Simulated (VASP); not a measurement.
# SrO (Fm-3m) in VASP: notebook

The runs below take SrO through relaxation of cell and atoms, single point, with PBE+D3(BJ).

Everything below comes from runs of VASP 6.6.1. Logs are shortened: lines on timing, memory, paths and dates and some standing lists are left out, and cuts for length are marked.

### 1 The cell of the first run

It takes space group Fm-3m (No. 225, cubic). The conventional cell has a = 5.161 Å, b = 5.161 Å, c = 5.161 Å, α = 90.00°, β = 90.00°, γ = 90.00°. Within 3.4 Å of Sr (site symmetry m-3m) lie 6 O at 2.58 Å. Within 3.4 Å of O (site symmetry m-3m) lie 6 Sr at 2.58 Å.

### 2 Relaxation of cell and atoms, PBE+D3(BJ)

INCAR reads:

```
PREC     = Accurate       # precision mode
ENCUT    = 600            # plane-wave cutoff, eV
EDIFF    = 1E-7           # SCF threshold, eV
ISMEAR   = 0              # smearing method
SIGMA    = 0.02           # smearing width, eV
LREAL    = False          # projectors in reciprocal space
LASPH    = True           # aspherical terms in the spheres
NELM     = 120            # most SCF steps
ALGO     = Normal         # electronic algorithm
ISIF     = 3              # what is computed and relaxed
LWAVE    = False          # write WAVECAR
LCHARG   = False          # write CHGCAR
GGA      = PE             # functional
IVDW     = 12             # dispersion correction
IBRION   = 2              # ionic algorithm
NSW      = 100            # ionic steps
EDIFFG   = -0.002         # ionic threshold
GGA_COMPAT= False        
NELMIN   = 4
```

KPOINTS reads:

```
Automatic mesh
0
Gamma
  8 8 8
```

POSCAR reads:

```
SrO
1.0
    0.0000000000      2.5806600000      2.5806600000
    2.5806600000      0.0000000000      2.5806600000
    2.5806600000      2.5806600000      0.0000000000
Sr O
1 1
Direct
    0.0000000000      0.0000000000      0.0000000000
    0.5000000000      0.5000000000      0.5000000000
```

Potentials or basis: VASP PAW PBE potentials, release 64 (Sr_sv, O).

Run with:

```console
cat potpaw_PBE.64/Sr_sv/POTCAR potpaw_PBE.64/O/POTCAR > POTCAR
mpirun -np 1 vasp_std > vasp.out
```

OUTCAR:

```text
PREC = Accurate
   ENCUT = 600
   EDIFF = 1E-7
   ISMEAR = 0
   LREAL = False
   LASPH = True
   NELM = 120
   ISIF = 3
   GGA = PE
   IVDW = 12
   IBRION = 2
   NSW = 100
   EDIFFG = -0.002
   NELMIN = 4
 IVDW          = 12

 ion  position               nearest neighbor table
   1  0.000  0.000  0.000-   2 2.58   2 2.58   2 2.58   2 2.58   2 2.58   2 2.58
   2  0.500  0.500  0.500-   1 2.58   1 2.58   1 2.58   1 2.58   1 2.58   1 2.58

  LATTYP: Found a face centered cubic cell.
 ALAT       =     5.1613200000

  Lattice vectors:

 A1 = (   0.0000000000,   2.5806600000,   2.5806600000)
 A2 = (   2.5806600000,   0.0000000000,   2.5806600000)
 A3 = (   2.5806600000,   2.5806600000,   0.0000000000)

Analysis of symmetry for initial positions (statically):
=====================================================================
 Subroutine PRICEL returns:
 Original cell was already a primitive cell.

 Routine SETGRP: Setting up the symmetry group for a
 face centered cubic supercell.

 Subroutine GETGRP returns: Found 48 space group operations
 (whereof 48 operations were pure point group operations)
 out of a pool of 48 trial point group operations.

The static configuration has the point symmetry O_h .

Analysis of symmetry for dynamics (positions and initial velocities):
=====================================================================
 Subroutine PRICEL returns:
 Original cell was already a primitive cell.

 Routine SETGRP: Setting up the symmetry group for a
 face centered cubic supercell.

 Subroutine GETGRP returns: Found 48 space group operations
 (whereof 48 operations were pure point group operations)
 out of a pool of 48 trial point group operations.

The dynamic configuration has the point symmetry O_h .

 Subroutine INISYM returns: Found 48 space group operations
 (whereof 48 operations are pure point group operations),
 and found     1 'primitive' translations

----------------------------------------------------------------------------------------

                                     Primitive cell

  volume of cell :      34.3734

  direct lattice vectors                    reciprocal lattice vectors
     0.000000000  2.580660000  2.580660000    -0.193748886  0.193748886  0.193748886
     2.580660000  0.000000000  2.580660000     0.193748886 -0.193748886  0.193748886
     2.580660000  2.580660000  0.000000000     0.193748886  0.193748886 -0.193748886

  length of vectors
     3.649604372  3.649604372  3.649604372     0.335582914  0.335582914  0.335582914

  position of ions in fractional coordinates (direct lattice)
     0.000000000  0.000000000  0.000000000
     0.500000000  0.500000000  0.500000000

  ion indices of the primitive-cell ions
   primitive index   ion index
                 1           1
                 2           2

----------------------------------------------------------------------------------------

 KPOINTS: Automatic mesh

Automatic generation of k-mesh.
 Grid dimensions read from file:
 generate k-points for:    8    8    8

 Generating k-lattice:

  Cartesian coordinates                     Fractional coordinates (reciprocal lattice)
    -0.024218611  0.024218611  0.024218611     0.125000000  0.000000000  0.000000000
     0.024218611 -0.024218611  0.024218611     0.000000000  0.125000000  0.000000000
     0.024218611  0.024218611 -0.024218611     0.000000000  0.000000000  0.125000000

  Length of vectors
     0.041947864  0.041947864  0.041947864

  Shift w.r.t. Gamma in fractional coordinates (k-lattice)
     0.000000000  0.000000000  0.000000000

 Subroutine IBZKPT returns following result:
 ===========================================

 Found     29 irreducible k-points:

 Following reciprocal coordinates:
            Coordinates               Weight
  0.000000  0.000000  0.000000      1.000000
  0.125000  0.000000  0.000000      8.000000
  0.250000  0.000000  0.000000      8.000000
  0.375000  0.000000  0.000000      8.000000
  0.500000  0.000000  0.000000      4.000000
  0.125000  0.125000  0.000000      6.000000
[... 16 lines left out ...]
  0.500000  0.250000  0.125000     48.000000
 -0.375000  0.250000  0.125000     24.000000
 [... further k-points ...]
   k-points           NKPTS =     29   k-points in BZ     NKDIM =     29   number of bands    NBANDS=     12
   number of dos      NEDOS =    301   number of ions     NIONS =      2
   total plane-waves  NPLWV =  27000
   dimension x,y,z NGX =    30 NGY =   30 NGZ =   30
   dimension x,y,z NGXF=    60 NGYF=   60 NGZF=   60
   ions per type =               1   1
   NGX,Y,Z   is equivalent  to a cutoff of  13.67, 13.67, 13.67 a.u.
   NGXF,Y,Z  is equivalent  to a cutoff of  27.33, 27.33, 27.33 a.u.
 SYSTEM =  unknown system
   PREC   = accura    normal or accurate (medium, high low for compatibility)
   ISTART =      0    job   : 0-new  1-cont  2-samecut
   ICHARG =      2    charge: 1-file 2-atom 10-const
   ISPIN  =      1    spin polarized calculation?
   LNONCOLLINEAR =      F non collinear calculations
   LSORBIT =      F    spin-orbit coupling
   LASPH  =      T    aspherical Exc in radial PAW
   ENCUT  =  600.0 eV  44.10 Ry    6.64 a.u.   7.29  7.29  7.29*2*pi/ulx,y,z
   NELM   =    120;   NELMIN=  4; NELMDL= -5     # of ELM steps
   EDIFF  = 0.1E-06   stopping-criterion for ELM
   LREAL  =      F    real-space projection
   EDIFFG = -.2E-02   stopping-criterion for IOM
   NSW    =    100    number of steps for IOM
   IBRION =      2    ionic relax: 0-MD 1-quasi-New 2-CG
   NFREE  =      1    steps in history (QN), initial steepest desc. (CG)
   ISIF   =      3    stress and relaxation
   ISYM   =      2    0-nonsym 1-usesym 2-fastsym
   POTIM  = 0.5000    time-step for ionic-motion
   TEBEG  =    0.0;   TEEND  =   0.0 temperature during run
   PSTRESS=    0.0 pullay stress
   NELECT =      16.0000    total number of electrons
   NUPDOWN=      -1.0000    fix difference up-down
   EMIN   =  10.00;   EMAX   =-10.00  energy-range for DOS
   EFERMI =   0.00;   METHOD = LEGACY
   ISMEAR =     0;   SIGMA  =   0.02  broadening in eV -4-tet -1-fermi 0-gaus
   EFERMI_NEDOS =   21; number of points for ismear=-14 and -15
   IALGO  =     38    algorithm
   IMIX   =      4    mixing-type and parameters
     AMIX     =   0.40;   BMIX     =  1.00
     AMIX_MAG =   1.60;   BMIX_MAG =  1.00
  volume/ion in A,a.u.               =      17.19       115.98
  Fermi-wavevector in a.u.,A,eV,Ry     =   1.268744  2.397579 21.901456  1.609712
  Thomas-Fermi vector in A             =   2.401823
   LORBIT       =      0    0 simple, 1 ext, 2 COOP (PROOUT), +10 PAW based schemes
   GGA     = PE    functional components
   LHFCALC =     F    Hartree Fock is set to
   AEXX    =    0.0000 exact exchange contribution
   IVDW    =    12    specifies the selected vdW correction
   LEPSILON=     F    determine dielectric tensor
   LRPA    =     F    only Hartree local field effects (RPA)
 conjugate gradient relaxation of ions
 non-spin polarized calculation
 Gauss-broadening in eV      SIGMA  =   0.02
  energy-cutoff  :      600.00
  volume of cell :       34.37
 maximum number of plane-waves:      1174
 NGX is ok and might be reduce to    30

--------------------------------------- Ionic step        1  -------------------------------------------

 number of electron      15.9999998 magnetization

 Free energy of the ion-electron system (eV)
  ---------------------------------------------------
  ext. energy  EPLUGINS =         0.00000000
  ---------------------------------------------------
  free energy    TOTEN  =       -12.05006740 eV

  energy without entropy =      -12.05006740  energy(sigma->0) =      -12.05006740

------------------------ aborting loop because EDIFF is reached ----------------------------------------

 Edisp (eV)   -0.48580

 E8    (eV) :    -0.2368

  FORCE on cell =-STRESS in cart. coord.  units (eV):
  Direction    XX          YY          ZZ          XY          YZ          ZX
  --------------------------------------------------------------------------------------
  -------------------------------------------------------------------------------------
  Total      -0.03403    -0.03403    -0.03403     0.00000     0.00000     0.00000
  in kB      -1.58608    -1.58608    -1.58608     0.00000     0.00000     0.00000
  external pressure =       -1.59 kB  Pullay stress =        0.00 kB

 VOLUME and BASIS-vectors are now :
 -----------------------------------------------------------------------------
  energy-cutoff  :      600.00
  volume of cell :       34.37
      direct lattice vectors                 reciprocal lattice vectors
     0.000000000  2.580660000  2.580660000    -0.193748886  0.193748886  0.193748886
     2.580660000  0.000000000  2.580660000     0.193748886 -0.193748886  0.193748886
     2.580660000  2.580660000  0.000000000     0.193748886  0.193748886 -0.193748886
[... 41 lines left out ...]
 POSITION                                       TOTAL-FORCE (eV/Angst)
 -----------------------------------------------------------------------------------
      0.00000      2.57854      2.57854        -0.000000      0.000000      0.000000
      2.57854      2.57854      2.57854         0.000000     -0.000000     -0.000000
 -----------------------------------------------------------------------------------
    total drift:                                0.000000      0.000000      0.000000

  FREE ENERGIE OF THE ION-ELECTRON SYSTEM (eV)
  ---------------------------------------------------
  free  energy   TOTEN  =       -12.5358913888 eV

  energy  without entropy=      -12.5358913888  energy(sigma->0) =      -12.53589139

--------------------------------------- Ionic step        3  -------------------------------------------

 number of electron      15.9999998 magnetization

 Free energy of the ion-electron system (eV)
  ---------------------------------------------------
  ext. energy  EPLUGINS =         0.00000000
  ---------------------------------------------------
  free energy    TOTEN  =       -12.04920214 eV

  energy without entropy =      -12.04920214  energy(sigma->0) =      -12.04920214

 E-fermi :   1.7984     XC(G=0):  -9.9814

 val. band max:        1.6178288716   @ k =   0.0000   0.0000   0.0000
 cond. band min:       4.8890003990   @ k =   0.5000   0.5000   0.0000
 fundamental gap:      3.2711715274
 Fermi energy:         1.7983980114

 k-point     1 :       0.0000    0.0000    0.0000
  band No.  band energies     occupation
      1     -30.8039      2.00000
      2     -13.4604      2.00000
      3     -12.4515      2.00000
      4     -12.4515      2.00000
      5     -12.4515      2.00000
      6       1.6178      2.00000
      7       1.6178      2.00000
      8       1.6178      2.00000
      9       5.5344      0.00000
     10       7.8083      0.00000
     11       7.8083      0.00000
     12       7.8083      0.00000

 k-point     2 :       0.1250    0.0000    0.0000
  band No.  band energies     occupation
      1     -30.7848      2.00000
      2     -13.8292      2.00000
      3     -12.4634      2.00000
      4     -12.4634      2.00000
      5     -12.1300      2.00000
      6       1.1682      2.00000
      7       1.4241      2.00000
      8       1.4241      2.00000
      9       6.2282      0.00000
     10       7.6602      0.00000
     11       8.1106      0.00000
     12       8.1106      0.00000
[... 316 lines left out ...]
 k-point    24 :      -0.3750    0.2500    0.1250
  band No.  band energies     occupation
      1     -30.6514      2.00000
      2     -14.6519      2.00000
      3     -12.8271      2.00000
      4     -12.6729      2.00000
      5     -11.6155      2.00000
      6       0.0551      2.00000
      7       0.7624      2.00000
      8       0.8358      2.00000
      9       7.9514      0.00000
     10       8.3136      0.00000
     11      10.8433      0.00000
     12      11.0505      0.00000

 [... further k-points ...]

------------------------ aborting loop because EDIFF is reached ----------------------------------------

 Edisp (eV)   -0.48669

 E8    (eV) :    -0.2373

  FORCE on cell =-STRESS in cart. coord.  units (eV):
  Direction    XX          YY          ZZ          XY          YZ          ZX
  --------------------------------------------------------------------------------------
  -------------------------------------------------------------------------------------
  Total       0.00025     0.00025     0.00025     0.00000    -0.00000     0.00000
  in kB       0.01171     0.01171     0.01171     0.00000    -0.00000     0.00000
  external pressure =        0.01 kB  Pullay stress =        0.00 kB

 VOLUME and BASIS-vectors are now :
 -----------------------------------------------------------------------------
  energy-cutoff  :      600.00
  volume of cell :       34.31
      direct lattice vectors                 reciprocal lattice vectors
     0.000000000  2.579130469  2.579130469    -0.193863787  0.193863787  0.193863787
     2.579130469  0.000000000  2.579130469     0.193863787 -0.193863787  0.193863787
     2.579130469  2.579130469  0.000000000     0.193863787  0.193863787 -0.193863787

 POSITION                                       TOTAL-FORCE (eV/Angst)
 -----------------------------------------------------------------------------------
      0.00000      0.00000      0.00000         0.000000      0.000000      0.000000
      2.57913      2.57913      2.57913        -0.000000     -0.000000     -0.000000
 -----------------------------------------------------------------------------------
    total drift:                                0.000000      0.000000      0.000000

  FREE ENERGIE OF THE ION-ELECTRON SYSTEM (eV)
  ---------------------------------------------------
  free  energy   TOTEN  =       -12.5358957138 eV

  energy  without entropy=      -12.5358957138  energy(sigma->0) =      -12.53589571

 reached required accuracy - stopping structural energy minimisation
```

Run time: 59 s. Hardware: 1 thread of Intel Xeon 8481C, shared host; peak memory 0.19 GiB.

Results:

| Item | Value |
| --- | --- |
| Free energy | -12.5359 eV |
| Relaxed volume | 17.16 Å³/atom |
| Relaxed cell | a = 3.647 Å, b = 3.647 Å, c = 3.647 Å, α = 60.00°, β = 60.00°, γ = 60.00° |
| Space group after relaxing (to 0.1 Å) | Fm-3m (No. 225) |
| Energy gained by relaxing | 0.0 meV/atom |
| Ionic steps | 3 |
| Pressure after relaxing | 0.0 GPa |
| Band gap on the k mesh | 3.27 eV (least direct gap 3.37 eV) |
| Dispersion energy per atom | -0.243 eV |

Final structure:
```
Sr O
1.0
     0.00000    2.57913    2.57913
     2.57913    0.00000    2.57913
     2.57913    2.57913    0.00000
Sr O
1 1
Direct
  0.00000 0.00000 0.00000
  0.50000 0.50000 0.50000
```

A k mesh can miss the band edges. As with any semilocal functional, this PBE gap is likely too small.

### 3 Single point, PBE+D3(BJ)

INCAR reads:

```
PREC = Accurate ; ENCUT = 600
EDIFF = 1E-6 ; ISMEAR = 0
SIGMA = 0.1 ; LREAL = False
LASPH = True ; NELM = 120
ALGO = Normal ; ISIF = 2
LWAVE = False ; LCHARG = False
GGA = PE ; IVDW = 12
NBANDS = 15 ; GGA_COMPAT = False
```

KPOINTS reads:

```
Automatic mesh
0
Gamma
  6 6 6
```

POSCAR is that of step 2.

Potentials or basis: VASP PAW PBE potentials, release 64 (Sr_sv, O).

Run with:

```console
cat potpaw_PBE.64/Sr_sv/POTCAR potpaw_PBE.64/O/POTCAR > POTCAR
mpirun -np 1 vasp_std > vasp.out
```

Wall time 15 s (1 thread of Intel Xeon 8481C, shared host); peak memory 0.18 GiB.

The run converged. Its results:

* Free energy: -12.5357 eV
* Pressure: -0.2 GPa
* Band gap on the k mesh: 3.27 eV (least direct gap 3.37 eV)
* Dispersion energy per atom: -0.243 eV

Levels at points of the mesh, in eV from the valence-band top:
```csv
k point,band 5,band 6,band 7,band 8,band 9,band 10,band 11,band 12
"(0.00, 0.00, 0.00)",-14.08,0.00,0.00,0.00,3.90,6.19,6.19,6.19
"(0.50, 0.00, 0.00)",-12.89,-2.15,-1.12,-1.12,6.50,8.37,8.78,8.78
"(0.50, 0.50, 0.00)",-14.43,-0.45,-0.10,-0.10,3.27,7.72,10.10,10.28
```

A k mesh can miss the band edges.
